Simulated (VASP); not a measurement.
# DyBe in VASP: further runs, part 2 of 2

VASP 6.6.1.

### 3 Relaxation of cell and atoms, PBE

This run uses another cell than the first one, of 19.43 Å³/atom.

Input file INCAR:

```
PREC = Accurate
ENCUT = 600
EDIFF = 1E-7
ISMEAR = 0
SIGMA = 0.1
LREAL = False
LASPH = True
NELM = 200
ALGO = Normal
ISIF = 3
LWAVE = False
LCHARG = False
GGA = PE
IBRION = 2
NSW = 80
EDIFFG = -0.001
GGA_COMPAT = False
NELMIN = 4
LMAXMIX = 6
```

Input file KPOINTS:

```
Automatic mesh
0
Gamma
  10 10 10
```

Input file POSCAR:

```
DyBe
1.0
    2.3578117784     -4.0880529117      0.0000000000
    2.3578117784      4.0880529117      0.0000000000
    0.0000000000      0.0000000000      4.0321413269
Dy Be
2 2
Direct
    0.1665483723      0.8334516277      0.7500000000
    0.8334516277      0.1665483723      0.2500000000
    0.4996975833      0.5003024167      0.7500000000
    0.5003024167      0.4996975833      0.2500000000
```

Potentials or basis: VASP PAW PBE potentials, release 64 (Dy_3, Be), 4f in core.

Run with:

```console
> cat potpaw_PBE.64/Dy_3/POTCAR potpaw_PBE.64/Be/POTCAR > POTCAR
> mpirun -np 1 vasp_std > vasp.out
```

Wall time 23 min (1 thread of Intel Xeon Platinum 8259CL at 2.50GHz (Skylake/Cascade Lake), shared host); peak memory 0.43 GiB.

The run converged. Its results:

| Quantity | Value |
| --- | --- |
| Free energy | -16.5546 eV |
| Relaxed volume | 19.51 Å³/atom |
| Relaxed cell | a = 4.726 Å, b = 4.726 Å, c = 4.037 Å, α = 90.00°, β = 90.00°, γ = 120.04° |
| Space group after relaxing (to 0.1 Å) | P6_3/mmc (No. 194) |
| Energy gained by relaxing | 0.1 meV/atom |
| Ionic steps | 15 |
| Pressure after relaxing | 0.0 GPa |
| Band gap on the k mesh | zero (bands 11 and 12 overlap by 1.66 eV) |

Step by step:
| step | energy change (eV) | largest force (eV/Å) | pressure (GPa) | volume (Å³) |
| --- | --- | --- | --- | --- |
| 1 | 0.0000 | 0.0014 | 0.26 | 77.73 |
| 2 | -0.0003 | 0.0011 | -0.02 | 78.08 |
| 3 | -0.0003 | 0.0011 | 0.00 | 78.05 |
| 4 | -0.0003 | 0.0011 | 0.00 | 78.06 |
| 5 | -0.0003 | 0.0011 | 0.00 | 78.06 |
| 6 | -0.0003 | 0.0011 | -0.01 | 78.06 |
| 7 | -0.0003 | 0.0010 | 0.00 | 78.06 |
| 8 | -0.0003 | 0.0011 | 0.00 | 78.06 |
| 9 | -0.0003 | 0.0011 | -0.01 | 78.06 |
| 10 | -0.0003 | 0.0011 | 0.00 | 78.05 |
| 11 | -0.0003 | 0.0011 | 0.01 | 78.04 |
| 12 | -0.0003 | 0.0011 | 0.01 | 78.04 |
| 13 | -0.0003 | 0.0011 | 0.01 | 78.04 |
| 14 | -0.0003 | 0.0010 | 0.00 | 78.05 |
| 15 | -0.0003 | 0.0008 | 0.00 | 78.06 |

Final structure:
```yaml
crystal:
  lattice:
    - [2.36171, -4.09373, 0.00000]
    - [2.36171, 4.09373, 0.00000]
    - [0.00000, 0.00000, 4.03687]
  atoms:
    - { symbol: Dy, position: [0.16659, 0.83341, 0.75000] }
    - { symbol: Dy, position: [0.83341, 0.16659, 0.25000] }
    - { symbol: Be, position: [0.49980, 0.50020, 0.75000] }
    - { symbol: Be, position: [0.50020, 0.49980, 0.25000] }
```

Levels at points of the mesh, in eV from the Fermi level:
```tsv
k point	band 8	band 9	band 10	band 11	band 12	band 13	band 14	band 15
(0.00, 0.00, 0.00)	-1.69	-1.69	-1.37	-0.17	1.34	1.67	1.67	1.99
(0.50, 0.00, 0.00)	-3.48	-1.26	-1.10	-0.46	1.21	1.54	1.99	2.61
(0.50, 0.50, 0.00)	-3.48	-1.26	-1.10	-0.46	1.21	1.53	1.99	2.61
(0.00, 0.00, 0.50)	-4.26	-1.09	-1.09	-1.09	-1.09	3.70	3.70	3.96
(0.50, 0.00, 0.50)	-3.70	-0.87	-0.87	0.24	0.24	1.57	1.57	2.11
(0.50, 0.50, 0.50)	-3.70	-0.88	-0.88	0.24	0.24	1.58	1.58	2.10
```

Caveat: spin-orbit coupling is left out, which moves the levels of the heavy elements; the 4f electrons are frozen in the core, so they carry no moment and show no levels.

### 4 Relaxation of cell and atoms, PBE

This run uses another cell than the first one, of 18.64 Å³/atom.

Input file INCAR:

```
SYSTEM = DyBe
PREC = Accurate
ENCUT = 600
EDIFF = 1E-7
ISMEAR = 0
SIGMA = 0.2
LREAL = .FALSE.
LASPH = .TRUE.
NELM = 200
ALGO = Normal
ISIF = 3
LWAVE = .FALSE.
LCHARG = .FALSE.
GGA = PE
IBRION = 2
NSW = 36
EDIFFG = -0.08
GGA_COMPAT = .FALSE.
NELMIN = 4
LMAXMIX = 6
```

Input file KPOINTS:

```
regular mesh
0
G
  5 5 4
  0 0 0
```

Input file POSCAR:

```
DyBe
1.0
    4.3144432300      0.0000000000      0.0000000000
   -2.1572216100      3.7364174400      0.0000000000
    0.0000000000      0.0000000000      4.6241415300
Dy Be
2 2
Direct
    0.3333333300      0.6666666700      0.2500000000
    0.6666666700      0.3333333300      0.7500000000
    0.0000000000      0.0000000000      0.0000000000
    0.0000000000      0.0000000000      0.5000000000
```

Run with:

```console
> cat potpaw_PBE.64/Dy_3/POTCAR potpaw_PBE.64/Be/POTCAR > POTCAR
> mpirun -np 1 vasp_std > vasp.out
```

Run time: 83 s. Hardware: 1 thread of Intel Xeon 6975P-C (Granite Rapids), shared host; peak memory 0.24 GiB.

It converged, with:

- Free energy: -16.3650 eV
- Relaxed volume: 19.97 Å³/atom
- Relaxed cell: a = 4.783 Å, b = 4.783 Å, c = 4.032 Å, α = 90.00°, β = 90.00°, γ = 120.00°
- Space group after relaxing (to 0.1 Å): P6_3/mmc (No. 194)
- Energy gained by relaxing: 221.8 meV/atom
- Ionic steps: 8
- Pressure after relaxing: -0.1 GPa
- Band gap on the k mesh: zero (bands 11 and 12 overlap by 2.25 eV)

Stress tensor (GPa, compression positive):
```
 0.05  0.00  0.00
 0.00  0.05  0.00
 0.00  0.00 -0.35
```

The path:
| step | energy change (eV) | largest force (eV/Å) | pressure (GPa) | volume (Å³) |
| --- | --- | --- | --- | --- |
| 1 | 0.0000 | 0.0000 | 7.37 | 74.54 |
| 2 | -0.5256 | 0.0000 | -1.64 | 83.96 |
| 3 | -0.5572 | 0.0000 | -3.94 | 87.36 |
| 4 | -0.8283 | 0.0000 | -2.79 | 83.97 |
| 5 | -0.8690 | 0.0000 | -1.97 | 82.56 |
| 6 | -0.8694 | 0.0000 | -1.89 | 82.42 |
| 7 | -0.8862 | 0.0000 | 0.38 | 79.27 |
| 8 | -0.8873 | 0.0000 | -0.08 | 79.88 |

Final structure:
```
Dy Be
1.0
     4.78299    0.00000    0.00000
    -2.39150    4.14219    0.00000
     0.00000    0.00000    4.03185
Dy Be
2 2
Direct
  0.33333 0.66667 0.25000
  0.66667 0.33333 0.75000
  0.00000 0.00000 0.00000
  0.00000 0.00000 0.50000
```

Levels at points of the mesh, in eV from the Fermi level:
```csv
k point,band 7,band 8,band 9,band 10,band 11,band 12,band 13,band 14,band 15
"(0.00, 0.00, 0.00)",-6.47,-2.12,-1.71,-1.71,1.13,1.81,1.81,1.86,1.91
"(0.00, 0.00, 0.50)",-4.31,-4.31,-1.13,-1.13,-1.13,-1.13,3.85,3.85,3.85
```

Caveat: spin-orbit coupling is left out, which moves the levels of the heavy elements; the 4f electrons are frozen in the core, so they carry no moment and show no levels. Spin polarisation is off, so any magnetic state and its effect on volume and gap are missing.

### 5 Relaxation of shape and atoms at fixed volume, PBE (20.02 Å³/atom)

This run uses another cell than the first one, of 20.02 Å³/atom.

Input file INCAR:

```
ALGO = Normal ; EDIFF = 1E-7
EDIFFG = -0.01 ; ENCUT = 600
GGA = PE ; GGA_COMPAT = False
IBRION = 2 ; ISIF = 4
ISMEAR = 0 ; LASPH = True
LCHARG = False ; LMAXMIX = 6
LREAL = False ; LWAVE = False
NELM = 200 ; NELMIN = 4
NSW = 50 ; PREC = Accurate
SIGMA = 0.1
```

Input file KPOINTS:

```
k-points
0
Gamma
  10 10 10
```

Input file POSCAR:

```
DyBe
1.0
    2.3811579678     -4.1285313156      0.0000000000
    2.3811579678      4.1285313156      0.0000000000
    0.0000000000      0.0000000000      4.0720661148
Dy Be
2 2
Direct
    0.1665483723      0.8334516277      0.7500000000
    0.8334516277      0.1665483723      0.2500000000
    0.4996975833      0.5003024167      0.7500000000
    0.5003024167      0.4996975833      0.2500000000
```

Potentials or basis: VASP PAW PBE potentials, release 64 (Dy_3, Be), 4f in core.

Run with:

```console
> cat potpaw_PBE.64/Dy_3/POTCAR potpaw_PBE.64/Be/POTCAR > POTCAR
> mpirun -np 1 vasp_std > vasp.out
```

OUTCAR:

```text
EDIFF = 1E-7
   EDIFFG = -0.01
   ENCUT = 600
   GGA = PE
   IBRION = 2
   ISIF = 4
   ISMEAR = 0
   LASPH = True
   LREAL = False
   NELM = 200
   NELMIN = 4
   NSW = 50
   PREC = Accurate

 ion  position               nearest neighbor table
   1  0.167  0.833  0.750-   3 2.75   3 2.75   3 2.75   2 3.42   2 3.42   2 3.42   2 3.42   2 3.42
                             2 3.42
   2  0.833  0.167  0.250-   4 2.75   4 2.75   4 2.75   1 3.42   1 3.42   1 3.42   1 3.42   1 3.42
                             1 3.42
   3  0.500  0.500  0.750-   4 2.04   4 2.04   1 2.75   1 2.75   1 2.75
   4  0.500  0.500  0.250-   3 2.04   3 2.04   2 2.75   2 2.75   2 2.75

  LATTYP: Found a base centered orthorhombic cell.
[... 686 lines left out ...]
  -------------------------------------------------------------------------------------
  Total       -0.7498108     -0.7499855     -0.7503835      0.0000000      0.0000000      0.0000000
  in kB      -15.0049195    -15.0084149    -15.0163799      0.0000000      0.0000000      0.0000000
  external PRESSURE =     -15.0099048 kB  Pullay stress =       0.0000000 kB

 VOLUME and BASIS-vectors are now :
 -----------------------------------------------------------------------------
  energy-cutoff  :      600.00
  volume of cell :       80.06
      direct lattice vectors                 reciprocal lattice vectors
     2.381736695 -4.129690441  0.000000000     0.209930846 -0.121074450  0.000000000
     2.381736695  4.129690441 -0.000000000     0.209930846  0.121074450 -0.000000000
     0.000000000  0.000000000  4.069933989     0.000000000  0.000000000  0.245704231

 POSITION                                       TOTAL-FORCE (eV/Angst)
 -----------------------------------------------------------------------------------
      2.38174      2.75407      3.05245         0.000000     -0.000703      0.000000
      2.38174     -2.75407      1.01748         0.000000      0.000703     -0.000000
      2.38174      0.00244      3.05245         0.000000     -0.000920      0.000000
      2.38174     -0.00244      1.01748         0.000000      0.000920     -0.000000
 -----------------------------------------------------------------------------------
    total drift:                                0.000000      0.000000      0.000000

  FREE ENERGIE OF THE ION-ELECTRON SYSTEM (eV)
  ---------------------------------------------------
  free  energy   TOTEN  =       -16.5449681452 eV

  energy  without entropy=      -16.5352035960  energy(sigma->0) =      -16.54008587

 reached required accuracy - stopping structural energy minimisation
```

It took 6.9 min on 1 thread of Intel Xeon Platinum 8259CL at 2.50GHz (Skylake/Cascade Lake), shared host; peak memory 0.45 GiB.

What came out:

| Property | Result |
| --- | --- |
| Free energy | -16.5450 eV |
| Energy gained by relaxing | 0.0 meV/atom |
| Ionic steps | 2 |
| Pressure after relaxing | -1.5 GPa |
| Band gap on the k mesh | zero (bands 11 and 12 overlap by 1.62 eV) |

Final structure:
```yaml
crystal:
  lattice:
    - [2.38174, -4.12969, 0.00000]
    - [2.38174, 4.12969, 0.00000]
    - [0.00000, 0.00000, 4.06993]
  atoms:
    - { symbol: Dy, position: [0.16655, 0.83345, 0.75000] }
    - { symbol: Dy, position: [0.83345, 0.16655, 0.25000] }
    - { symbol: Be, position: [0.49971, 0.50030, 0.75000] }
    - { symbol: Be, position: [0.50030, 0.49971, 0.25000] }
```

Caveat: spin-orbit coupling is left out, which moves the levels of the heavy elements; the 4f electrons are frozen in the core, so they carry no moment and show no levels.

### 6 Overview

```csv
task,cell,k mesh,smearing,gap on the mesh (eV),pressure (GPa),relaxed volume (Å³/atom)
relaxation of shape and atoms at fixed volume,"relaxed from a = 4.672, b = 4.672, c = 3.991 Å, angles 90.0, 90.0, 120.1°, 4 atoms, atomic positions A",10 × 10 × 10,gaussian 0.1 eV,none,2.3,-
relaxation of cell and atoms,"relaxed from a = 4.719, b = 4.719, c = 4.032 Å, angles 90.0, 90.0, 120.1°, 4 atoms, atomic positions A",10 × 10 × 10,gaussian 0.1 eV,none,0.0,19.51
relaxation of cell and atoms,"relaxed from a = 4.314, b = 4.314, c = 4.624 Å, angles 90.0, 90.0, 120.0°, 4 atoms, atomic positions B",5 × 5 × 4,gaussian 0.2 eV,none,-0.1,19.97
relaxation of shape and atoms at fixed volume,"relaxed from a = 4.766, b = 4.766, c = 4.072 Å, angles 90.0, 90.0, 120.1°, 4 atoms, atomic positions A",10 × 10 × 10,gaussian 0.1 eV,none,-1.5,-
```

Alike in all rows: level PBE; potentials or basis VASP PAW PBE potentials, release 64 (Dy_3, Be), 4f in core; no spin polarisation; cutoff (eV) 600.

Caveats: spin-orbit coupling is left out, which moves the levels of the heavy elements; the 4f electrons are frozen in the core, so they carry no moment and show no levels.

Absolute energies hang on the potentials; compare differences alone.
